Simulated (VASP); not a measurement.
# ZrO2 (Fm-3m) in VASP: single point with PBE

Aim: the single point of ZrO2 with PBE.

Everything below comes from runs of VASP 6.6.1. Logs are shortened: lines on timing, memory, paths and dates and some standing lists are left out, and cuts for length are marked.

## Step 1: The cell of the first run

Symmetry: Fm-3m, No. 225, cubic system. Conventional cell: a = 5.116 Å, b = 5.116 Å, c = 5.116 Å, α = 90.00°, β = 90.00°, γ = 90.00°. Within 2.9 Å of Zr (site symmetry m-3m) lie 8 O at 2.22 Å. Within 2.9 Å of O (site symmetry -43m) lie 4 Zr at 2.22 Å and 6 O at 2.56 Å.

## Step 2: Single point, PBE

Input file INCAR:

```
ALGO = Normal
EDIFF = 1E-6
ENCUT = 600
GGA = PE
GGA_COMPAT = F
ISIF = 2
ISMEAR = 0
LASPH = T
LCHARG = F
LREAL = Auto
LWAVE = F
NBANDS = 222
NELM = 120
PREC = Accurate
SIGMA = 0.01
```

Input file KPOINTS:

```
Automatic mesh
0
Gamma
  2 2 2
  0.5 0.5 0.5
```

Input file POSCAR:

```
ZrO2
1.0
   -5.1158283606     -5.1158283606      5.1158283606
    5.1158283606      5.1158283606      5.1158283606
   -5.1158283606      5.1158283606     -5.1158283606
Zr O
16 32
Direct
    0.2500000000      0.5000000000      0.2500000000
    0.5000000000      0.5000000000      0.0000000000
    0.2500000000      0.7500000000      0.0000000000
    0.7500000000      0.5000000000      0.7500000000
    0.5000000000      0.7500000000      0.7500000000
    0.2500000000      0.0000000000      0.7500000000
    0.0000000000      0.5000000000      0.5000000000
    0.7500000000      0.7500000000      0.5000000000
    0.5000000000      0.0000000000      0.5000000000
    0.2500000000      0.2500000000      0.5000000000
    0.0000000000      0.7500000000      0.2500000000
    0.7500000000      0.0000000000      0.2500000000
    0.5000000000      0.2500000000      0.2500000000
    0.0000000000      0.0000000000      0.0000000000
    0.7500000000      0.2500000000      0.0000000000
    0.0000000000      0.2500000000      0.7500000000
    0.0000000000      0.2500000000      0.0000000000
    0.2500000000      0.2500000000      0.7500000000
    0.0000000000      0.5000000000      0.7500000000
    0.5000000000      0.2500000000      0.5000000000
    0.2500000000      0.5000000000      0.5000000000
    0.0000000000      0.7500000000      0.5000000000
    0.7500000000      0.2500000000      0.2500000000
    0.5000000000      0.5000000000      0.2500000000
    0.2500000000      0.7500000000      0.2500000000
    0.0000000000      0.0000000000      0.2500000000
    0.7500000000      0.5000000000      0.0000000000
    0.5000000000      0.7500000000      0.0000000000
    0.2500000000      0.0000000000      0.0000000000
    0.7500000000      0.7500000000      0.7500000000
    0.5000000000      0.0000000000      0.7500000000
    0.7500000000      0.0000000000      0.5000000000
    0.0000000000      0.7500000000      0.0000000000
    0.2500000000      0.7500000000      0.7500000000
    0.0000000000      0.0000000000      0.7500000000
    0.5000000000      0.7500000000      0.5000000000
    0.2500000000      0.0000000000      0.5000000000
    0.0000000000      0.2500000000      0.5000000000
    0.7500000000      0.7500000000      0.2500000000
    0.5000000000      0.0000000000      0.2500000000
    0.2500000000      0.2500000000      0.2500000000
    0.0000000000      0.5000000000      0.2500000000
    0.7500000000      0.0000000000      0.0000000000
    0.5000000000      0.2500000000      0.0000000000
    0.2500000000      0.5000000000      0.0000000000
    0.7500000000      0.2500000000      0.7500000000
    0.5000000000      0.5000000000      0.7500000000
    0.7500000000      0.5000000000      0.5000000000
```

Potentials or basis: VASP PAW PBE potentials, release 64 (Zr_sv, O).

The run is started by

```console
$ cat potpaw_PBE.64/Zr_sv/POTCAR potpaw_PBE.64/O/POTCAR > POTCAR
$ mpirun -np 1 vasp_std > vasp.out
```

OUTCAR:

```text
EDIFF = 1E-6
   ENCUT = 600
   GGA = PE
   ISIF = 2
   ISMEAR = 0
   LASPH = T
   LREAL = Auto
   NELM = 120
   PREC = Accurate

 ion  position               nearest neighbor table
   1  0.250  0.500  0.250-  17 2.22  21 2.22  24 2.22  25 2.22  36 2.22  41 2.22  42 2.22  45 2.22
                            13 3.62   2 3.62   3 3.62   5 3.62   7 3.62   8 3.62   9 3.62  10 3.62
   2  0.500  0.500  0.000-  18 2.22  24 2.22  27 2.22  28 2.22  39 2.22  44 2.22  45 2.22  47 2.22
                            15 3.62   1 3.62   3 3.62   4 3.62   5 3.62   8 3.62  11 3.62  12 3.62
   3  0.250  0.750  0.000-  19 2.22  25 2.22  28 2.22  29 2.22  33 2.22  34 2.22  40 2.22  45 2.22
                            14 3.62   1 3.62   2 3.62   5 3.62   6 3.62   9 3.62  11 3.62  12 3.62
   4  0.750  0.500  0.750-  19 2.22  20 2.22  27 2.22  30 2.22  33 2.22  46 2.22  47 2.22  48 2.22
                            16 3.62   2 3.62   3 3.62   5 3.62   7 3.62   8 3.62  11 3.62  14 3.62
   5  0.500  0.750  0.750-  21 2.22  28 2.22  30 2.22  31 2.22  34 2.22  36 2.22  43 2.22  47 2.22
                            15 3.62   2 3.62   3 3.62   4 3.62   6 3.62   8 3.62   9 3.62  12 3.62
   6  0.250  0.000  0.750-  18 2.22  22 2.22  29 2.22  31 2.22  34 2.22  35 2.22  37 2.22  44 2.22
                            16 3.62   2 3.62   3 3.62   5 3.62   9 3.62  10 3.62  13 3.62  14 3.62
   7  0.000  0.500  0.500-  19 2.22  21 2.22  22 2.22  23 2.22  34 2.22  38 2.22  42 2.22  48 2.22
                            16 3.62   1 3.62   3 3.62   4 3.62   5 3.62   6 3.62   8 3.62  10 3.62
   8  0.750  0.750  0.500-  22 2.22  24 2.22  30 2.22  32 2.22  35 2.22  36 2.22  39 2.22  48 2.22
                            16 3.62   4 3.62   5 3.62   6 3.62   7 3.62   9 3.62  11 3.62  12 3.62
   9  0.500  0.000  0.500-  20 2.22  25 2.22  31 2.22  32 2.22  36 2.22  37 2.22  40 2.22  46 2.22
[... 45 lines left out ...]
  47  0.500  0.500  0.750-   2 2.22   4 2.22   5 2.22  10 2.22
  48  0.750  0.500  0.500-   4 2.22   7 2.22   8 2.22  13 2.22

  LATTYP: Found a body centered cubic cell.
 ALAT       =    10.2316567212

  Lattice vectors:

 A1 = (  -5.1158283606,  -5.1158283606,   5.1158283606)
 A2 = (   5.1158283606,   5.1158283606,   5.1158283606)
 A3 = (  -5.1158283606,   5.1158283606,  -5.1158283606)

Analysis of symmetry for initial positions (statically):
=====================================================================
 Subroutine PRICEL returns following result:

  LATTYP: Found a face centered cubic cell.
 ALAT       =     5.1158283606

  Lattice vectors:

 A1 = (   2.5579141803,   2.5579141803,   0.0000000000)
 A2 = (   2.5579141803,  -0.0000000000,  -2.5579141803)
 A3 = (  -0.0000000000,   2.5579141803,  -2.5579141803)

  16 primitive cells build up your supercell.

 Routine SETGRP: Setting up the symmetry group for a
 body centered cubic supercell.

 Subroutine GETGRP returns: Found 48 space group operations
 (whereof 48 operations were pure point group operations)
 out of a pool of 48 trial point group operations.
[... 126 lines left out ...]
  Fermi-wavevector in a.u.,A,eV,Ry     =   1.465264  2.768948 29.211698  2.146999
  Thomas-Fermi vector in A             =   2.581142
   LORBIT       =      0    0 simple, 1 ext, 2 COOP (PROOUT), +10 PAW based schemes
   GGA     = PE    functional components
   LHFCALC =     F    Hartree Fock is set to
   AEXX    =    0.0000 exact exchange contribution
   IVDW    =     0    specifies the selected vdW correction
   LEPSILON=     F    determine dielectric tensor
   LRPA    =     F    only Hartree local field effects (RPA)
 non-spin polarized calculation
 Gauss-broadening in eV      SIGMA  =   0.01
  energy-cutoff  :      600.00
  volume of cell :      535.56
 maximum number of plane-waves:     17904
 NGX is ok and might be reduce to    70
   NGX = 35   NGY = 35   NGZ = 35

 number of electron     384.0000127 magnetization

 Free energy of the ion-electron system (eV)
  ---------------------------------------------------
  ext. energy  EPLUGINS =         0.00000000
  ---------------------------------------------------
  free energy    TOTEN  =      -457.17645742 eV

  energy without entropy =     -457.17645742  energy(sigma->0) =     -457.17645742

 E-fermi :   7.0372     XC(G=0): -11.7009

 val. band max:        6.9570061500   @ k =  -0.2500   0.2500   0.2500
 cond. band min:      10.5297936491   @ k =  -0.2500   0.2500   0.2500
 fundamental gap:      3.5727874990
 Fermi energy:         7.0371831992

 k-point     1 :       0.2500    0.2500    0.2500
  band No.  band energies     occupation
      1     -41.0878      2.00000
      2     -41.0878      2.00000
      3     -41.0878      2.00000
      4     -41.0878      2.00000
      5     -41.0591      2.00000
      6     -41.0591      2.00000
[... 196 lines left out ...]
    203      11.1536      0.00000
    204      11.1536      0.00000

 k-point     2 :      -0.2500    0.2500    0.2500
  band No.  band energies     occupation
      1     -41.1009      2.00000
      2     -41.0764      2.00000
      3     -41.0764      2.00000
      4     -41.0764      2.00000
      5     -41.0764      2.00000
      6     -41.0662      2.00000
[... 196 lines left out ...]
    203      10.9736      0.00000
    204      11.0563      0.00000
 [bands above 204 left out]

------------------------ aborting loop because EDIFF is reached ----------------------------------------

  FORCE on cell =-STRESS in cart. coord.  units (eV):
  Direction    XX          YY          ZZ          XY          YZ          ZX
  --------------------------------------------------------------------------------------
  -------------------------------------------------------------------------------------
  Total        0.0537841      0.0537841      0.0537841     -0.0000000     -0.0000000      0.0000000
  in kB        0.1609002      0.1609002      0.1609002     -0.0000000     -0.0000000      0.0000000
  external PRESSURE =       0.1609002 kB  Pullay stress =       0.0000000 kB

 VOLUME and BASIS-vectors are now :
 -----------------------------------------------------------------------------
  energy-cutoff  :      600.00
  volume of cell :      535.56
      direct lattice vectors                 reciprocal lattice vectors
    -5.115828361 -5.115828361  5.115828361    -0.097735883  0.000000000  0.097735883
     5.115828361  5.115828361  5.115828361     0.000000000  0.097735883  0.097735883
    -5.115828361  5.115828361 -5.115828361    -0.097735883  0.097735883  0.000000000

 POSITION                                       TOTAL-FORCE (eV/Angst)
 -----------------------------------------------------------------------------------
      0.00000      2.55791      2.55791        -0.000000     -0.000000      0.000000
      0.00000      0.00000      5.11583        -0.000000     -0.000000      0.000000
      2.55791      2.55791      5.11583        -0.000000     -0.000000      0.000000
     -5.11583      2.55791      2.55791        -0.000000     -0.000000      0.000000
     -2.55791      5.11583      2.55791        -0.000000     -0.000000      0.000000
     -5.11583      2.55791     -2.55791        -0.000000     -0.000000      0.000000
[... 40 lines left out ...]
     -3.83687      3.83687      1.27896        -0.000000      0.000000     -0.000000
     -3.83687      1.27896      3.83687        -0.000000      0.000000     -0.000000
 -----------------------------------------------------------------------------------
    total drift:                               -0.000000      0.000000     -0.000000

  FREE ENERGIE OF THE ION-ELECTRON SYSTEM (eV)
  ---------------------------------------------------
  free  energy   TOTEN  =      -457.1764574177 eV

  energy  without entropy=     -457.1764574177  energy(sigma->0) =     -457.17645742
```

stdout:

```text
POSCAR found type information on POSCAR ZrO
 POSCAR found :  2 types and      48 ions
 scaLAPACK will be used
 LDA part: xc-table for (Slater+PW92), standard interpolation
 POSCAR, INCAR and KPOINTS ok, starting setup
 FFT: planning ... GRIDC
 FFT: planning ... GRID_SOFT
 FFT: planning ... GRID
 WAVECAR not read
 entering main loop
```

Wall time 10 min (1 thread of AMD EPYC 9R45 (Zen 5), shared host); peak memory 0.79 GiB.

What came out:

```
Free energy            : -457.1765 eV
Pressure               : 0.0 GPa
Band gap on the k mesh : 3.57 eV
```

Levels at points of the mesh, in eV from the valence-band top:
```tsv
k point	band 190	band 191	band 192	band 193	band 194	band 195
(0.25, 0.25, 0.25)	-1.04	-1.04	-1.04	4.08	4.08	4.08
```

Caveat: a shifted mesh leaves out Γ, where band edges can lie.
